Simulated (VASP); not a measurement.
# GaH (Fm-3m) in VASP: relaxation of cell and atoms with PBE

Aim: the relaxation of cell and atoms of GaH with PBE.

All numbers are computed with VASP 6.6.1; they aren't measurements. Logs are shortened: lines on timing, memory, paths and dates and some standing lists are left out, and cuts for length are marked.

**1. The cell of the first run**

It takes space group Fm-3m (No. 225, cubic). The conventional cell has a = 4.400 Å, b = 4.400 Å, c = 4.400 Å, α = 90.00°, β = 90.00°, γ = 90.00°. Ga (site symmetry m-3m) has 6 H at 2.20 Å within 2.9 Å. Within 2.9 Å of H (site symmetry m-3m) lie 6 Ga at 2.20 Å.

The cell was generated, and may not be a known phase.

**2. Relaxation of cell and atoms, PBE**

Input file INCAR:

```
ALGO = Normal
EDIFF = 1E-7
EDIFFG = -0.08
ENCUT = 500
GGA = PE
GGA_COMPAT = F
IBRION = 2
ISIF = 3
ISMEAR = 0
LASPH = T
LCHARG = F
LREAL = F
LWAVE = F
NELM = 120
NELMIN = 4
NSW = 36
PREC = Accurate
SIGMA = 0.15
```

Input file KPOINTS:

```
k-points
0
Gamma
  5 5 5
```

Input file POSCAR:

```
GaH
1.0
    0.0000000000      2.1998680200      2.1998680200
    2.1998680200      0.0000000000      2.1998680200
    2.1998680200      2.1998680200      0.0000000000
Ga H
1 1
Direct
    0.0000000000      0.0000000000      0.0000000000
    0.5000000000      0.5000000000      0.5000000000
```

Potentials or basis: VASP PAW PBE potentials, release 64 (Ga_d, H).

Command:

```console
$ cat potpaw_PBE.64/Ga_d/POTCAR potpaw_PBE.64/H/POTCAR > POTCAR
$ mpirun -np 1 vasp_std > vasp.out
```

OUTCAR:

```text
EDIFF = 1E-7
   EDIFFG = -0.08
   ENCUT = 500
   GGA = PE
   IBRION = 2
   ISIF = 3
   ISMEAR = 0
   LASPH = T
   LREAL = F
   NELM = 120
   NELMIN = 4
   NSW = 36
   PREC = Accurate

 ion  position               nearest neighbor table
   1  0.000  0.000  0.000-
   2  0.500  0.500  0.500-

  LATTYP: Found a face centered cubic cell.
 ALAT       =     4.3997360400

  Lattice vectors:

 A1 = (   0.0000000000,   2.1998680200,   2.1998680200)
 A2 = (   2.1998680200,   0.0000000000,   2.1998680200)
 A3 = (   2.1998680200,   2.1998680200,   0.0000000000)

Analysis of symmetry for initial positions (statically):
=====================================================================
 Subroutine PRICEL returns:
 Original cell was already a primitive cell.

 Routine SETGRP: Setting up the symmetry group for a
 face centered cubic supercell.

 Subroutine GETGRP returns: Found 48 space group operations
 (whereof 48 operations were pure point group operations)
 out of a pool of 48 trial point group operations.

The static configuration has the point symmetry O_h .

Analysis of symmetry for dynamics (positions and initial velocities):
=====================================================================
 Subroutine PRICEL returns:
 Original cell was already a primitive cell.

 Routine SETGRP: Setting up the symmetry group for a
 face centered cubic supercell.

 Subroutine GETGRP returns: Found 48 space group operations
 (whereof 48 operations were pure point group operations)
 out of a pool of 48 trial point group operations.

The dynamic configuration has the point symmetry O_h .

 Subroutine INISYM returns: Found 48 space group operations
 (whereof 48 operations are pure point group operations),
 and found     1 'primitive' translations

----------------------------------------------------------------------------------------

                                     Primitive cell

  volume of cell :      21.2922

  direct lattice vectors                    reciprocal lattice vectors
     0.000000000  2.199868020  2.199868020    -0.227286362  0.227286362  0.227286362
     2.199868020  0.000000000  2.199868020     0.227286362 -0.227286362  0.227286362
     2.199868020  2.199868020  0.000000000     0.227286362  0.227286362 -0.227286362

  length of vectors
     3.111083189  3.111083189  3.111083189     0.393671528  0.393671528  0.393671528

  position of ions in fractional coordinates (direct lattice)
     0.000000000  0.000000000  0.000000000
     0.500000000  0.500000000  0.500000000

  ion indices of the primitive-cell ions
   primitive index   ion index
                 1           1
                 2           2

----------------------------------------------------------------------------------------

 KPOINTS: k-points

Automatic generation of k-mesh.
 Grid dimensions read from file:
 generate k-points for:    5    5    5

 Generating k-lattice:

  Cartesian coordinates                     Fractional coordinates (reciprocal lattice)
    -0.045457272  0.045457272  0.045457272     0.200000000  0.000000000  0.000000000
     0.045457272 -0.045457272  0.045457272     0.000000000  0.200000000  0.000000000
     0.045457272  0.045457272 -0.045457272     0.000000000  0.000000000  0.200000000

  Length of vectors
     0.078734306  0.078734306  0.078734306

  Shift w.r.t. Gamma in fractional coordinates (k-lattice)
     0.000000000  0.000000000  0.000000000

 Subroutine IBZKPT returns following result:
 ===========================================

 Found     10 irreducible k-points:

 Following reciprocal coordinates:
            Coordinates               Weight
  0.000000  0.000000  0.000000      1.000000
  0.200000  0.000000  0.000000      8.000000
  0.400000  0.000000  0.000000      8.000000
  0.200000  0.200000  0.000000      6.000000
  0.400000  0.200000  0.000000     24.000000
 -0.400000  0.200000  0.000000     24.000000
 -0.200000  0.200000  0.000000     12.000000
  0.400000  0.400000  0.000000      6.000000
 -0.400000  0.400000  0.000000     12.000000
 -0.400000  0.400000  0.200000     24.000000
   k-points           NKPTS =     10   k-points in BZ     NKDIM =     10   number of bands    NBANDS=     11
   number of dos      NEDOS =    301   number of ions     NIONS =      2
   total plane-waves  NPLWV =  13824
   dimension x,y,z NGX =    24 NGY =   24 NGZ =   24
   dimension x,y,z NGXF=    48 NGYF=   48 NGZF=   48
   ions per type =               1   1
   NGX,Y,Z   is equivalent  to a cutoff of  12.82, 12.82, 12.82 a.u.
   NGXF,Y,Z  is equivalent  to a cutoff of  25.65, 25.65, 25.65 a.u.
 SYSTEM =  unknown system
   PREC   = accura    normal or accurate (medium, high low for compatibility)
   ISTART =      0    job   : 0-new  1-cont  2-samecut
   ICHARG =      2    charge: 1-file 2-atom 10-const
   ISPIN  =      1    spin polarized calculation?
   LNONCOLLINEAR =      F non collinear calculations
   LSORBIT =      F    spin-orbit coupling
   LASPH  =      T    aspherical Exc in radial PAW
   ENCUT  =  500.0 eV  36.75 Ry    6.06 a.u.   5.67  5.67  5.67*2*pi/ulx,y,z
   NELM   =    120;   NELMIN=  4; NELMDL= -5     # of ELM steps
   EDIFF  = 0.1E-06   stopping-criterion for ELM
   LREAL  =      F    real-space projection
   EDIFFG = -.8E-01   stopping-criterion for IOM
   NSW    =     36    number of steps for IOM
   IBRION =      2    ionic relax: 0-MD 1-quasi-New 2-CG
   NFREE  =      1    steps in history (QN), initial steepest desc. (CG)
   ISIF   =      3    stress and relaxation
   ISYM   =      2    0-nonsym 1-usesym 2-fastsym
   POTIM  = 0.5000    time-step for ionic-motion
   TEBEG  =    0.0;   TEEND  =   0.0 temperature during run
   PSTRESS=    0.0 pullay stress
   NELECT =      14.0000    total number of electrons
   NUPDOWN=      -1.0000    fix difference up-down
   EMIN   =  10.00;   EMAX   =-10.00  energy-range for DOS
   EFERMI =   0.00;   METHOD = LEGACY
   ISMEAR =     0;   SIGMA  =   0.15  broadening in eV -4-tet -1-fermi 0-gaus
   EFERMI_NEDOS =   21; number of points for ismear=-14 and -15
   IALGO  =     38    algorithm
   IMIX   =      4    mixing-type and parameters
     AMIX     =   0.40;   BMIX     =  1.00
     AMIX_MAG =   1.60;   BMIX_MAG =  1.00
  volume/ion in A,a.u.               =      10.65        71.84
  Fermi-wavevector in a.u.,A,eV,Ry     =   1.423566  2.690149 27.572746  2.026540
  Thomas-Fermi vector in A             =   2.544150
   LORBIT       =      0    0 simple, 1 ext, 2 COOP (PROOUT), +10 PAW based schemes
   GGA     = PE    functional components
   LHFCALC =     F    Hartree Fock is set to
   AEXX    =    0.0000 exact exchange contribution
   IVDW    =     0    specifies the selected vdW correction
   LEPSILON=     F    determine dielectric tensor
   LRPA    =     F    only Hartree local field effects (RPA)
 conjugate gradient relaxation of ions
 non-spin polarized calculation
 Gauss-broadening in eV      SIGMA  =   0.15
  energy-cutoff  :      500.00
  volume of cell :       21.29
 maximum number of plane-waves:       552
   NGX = 11   NGY = 11   NGZ = 11

--------------------------------------- Ionic step        1  -------------------------------------------

 number of electron      14.0000001 magnetization

 Free energy of the ion-electron system (eV)
  ---------------------------------------------------
  ext. energy  EPLUGINS =         0.00000000
  ---------------------------------------------------
  free energy    TOTEN  =        -5.24864933 eV

  energy without entropy =       -5.23883007  energy(sigma->0) =       -5.24373970

------------------------ aborting loop because EDIFF is reached ----------------------------------------

  FORCE on cell =-STRESS in cart. coord.  units (eV):
  Direction    XX          YY          ZZ          XY          YZ          ZX
  --------------------------------------------------------------------------------------
  -------------------------------------------------------------------------------------
  Total        1.0172567      1.0172567      1.0172567     -0.0000000      0.0000000     -0.0000000
  in kB       76.5457821     76.5457821     76.5457821     -0.0000000      0.0000000     -0.0000000
  external PRESSURE =      76.5457821 kB  Pullay stress =       0.0000000 kB

 VOLUME and BASIS-vectors are now :
 -----------------------------------------------------------------------------
  energy-cutoff  :      500.00
  volume of cell :       21.29
      direct lattice vectors                 reciprocal lattice vectors
     0.000000000  2.199868020  2.199868020    -0.227286362  0.227286362  0.227286362
     2.199868020  0.000000000  2.199868020     0.227286362 -0.227286362  0.227286362
     2.199868020  2.199868020  0.000000000     0.227286362  0.227286362 -0.227286362
[... 37 lines left out ...]
 POSITION                                       TOTAL-FORCE (eV/Angst)
 -----------------------------------------------------------------------------------
      2.25385      2.25385      4.50769         0.000000     -0.000000      0.000000
      2.25385      2.25385      2.25385        -0.000000      0.000000     -0.000000
 -----------------------------------------------------------------------------------
    total drift:                               -0.000000     -0.000000     -0.000000

  FREE ENERGIE OF THE ION-ELECTRON SYSTEM (eV)
  ---------------------------------------------------
  free  energy   TOTEN  =        -5.2999738979 eV

  energy  without entropy=       -5.2915884819  energy(sigma->0) =       -5.29578119

--------------------------------------- Ionic step        3  -------------------------------------------

 number of electron      13.9999989 magnetization

 Free energy of the ion-electron system (eV)
  ---------------------------------------------------
  ext. energy  EPLUGINS =         0.00000000
  ---------------------------------------------------
  free energy    TOTEN  =        -5.30998329 eV

  energy without entropy =       -5.30159876  energy(sigma->0) =       -5.30579102

 E-fermi :   4.6893     XC(G=0): -10.4845

 val. band max:        4.0483365516   @ k =  -0.2000   0.2000   0.0000
 cond. band min:       4.8113154579   @ k =  -0.4000   0.4000   0.2000
 fundamental gap:      0.7629789063
 Fermi energy:         4.6893016140

 k-point     1 :       0.0000    0.0000    0.0000
  band No.  band energies     occupation
      1     -10.5042      2.00000
      2     -10.5042      2.00000
      3     -10.5042      2.00000
      4     -10.4417      2.00000
      5     -10.4417      2.00000
      6      -6.7484      2.00000
      7       9.2410      0.00000
      8      13.1620      0.00000
      9      13.1620      0.00000
     10      13.1620      0.00000
     11      17.7432      0.00000

 k-point     2 :       0.2000    0.0000    0.0000
  band No.  band energies     occupation
      1     -10.5099      2.00000
      2     -10.4898      2.00000
      3     -10.4898      2.00000
      4     -10.4371      2.00000
      5     -10.4371      2.00000
      6      -5.9006      2.00000
      7       6.0872      0.00000
      8      11.4195      0.00000
      9      12.4173      0.00000
     10      12.4173      0.00000
     11      17.0159      0.00000
[... 132 lines left out ...]
 POSITION                                       TOTAL-FORCE (eV/Angst)
 -----------------------------------------------------------------------------------
      0.00000      0.00000     -0.00000         0.000000      0.000000      0.000000
      2.29840      2.29840      2.29840         0.000000      0.000000     -0.000000
 -----------------------------------------------------------------------------------
    total drift:                                0.000000     -0.000000     -0.000000

  FREE ENERGIE OF THE ION-ELECTRON SYSTEM (eV)
  ---------------------------------------------------
  free  energy   TOTEN  =        -5.3099832896 eV

  energy  without entropy=       -5.3015987556  energy(sigma->0) =       -5.30579102

 reached required accuracy - stopping structural energy minimisation
```

Wall time 18 s (1 thread of Intel Xeon 8259CL, shared host); peak memory 0.14 GiB.

What came out:

* Free energy: -5.3100 eV
* Relaxed volume: 12.14 Å³/atom
* Relaxed cell: a = 3.250 Å, b = 3.250 Å, c = 3.250 Å, α = 60.00°, β = 60.00°, γ = 60.00°
* Space group after relaxing (to 0.1 Å): Fm-3m (No. 225)
* Energy gained by relaxing: 30.7 meV/atom
* Ionic steps: 3
* Pressure after relaxing: -0.3 GPa
* Band gap on the k mesh: zero (bands 7 and 8 overlap by 6.78 eV)

Step by step:
| step | energy change (eV) | largest force (eV/Å) | pressure (GPa) | volume (Å³) |
| --- | --- | --- | --- | --- |
| 1 | 0.0000 | 0.0000 | 7.65 | 21.29 |
| 2 | -0.0513 | 0.0000 | 2.81 | 22.90 |
| 3 | -0.0613 | 0.0000 | -0.31 | 24.28 |

Final structure:
```
Ga H
1.0
     0.00000    2.29840    2.29840
     2.29840    0.00000    2.29840
     2.29840    2.29840    0.00000
Ga H
1 1
Direct
  0.00000 0.00000 0.00000
  0.50000 0.50000 0.50000
```

Caveat: the k points lie up to 0.47 Å⁻¹ apart in the final cell, too coarse for converged energies and pressures of a metal.

The gap in the log of VASP goes by the Fermi energy; the results here count the filled bands.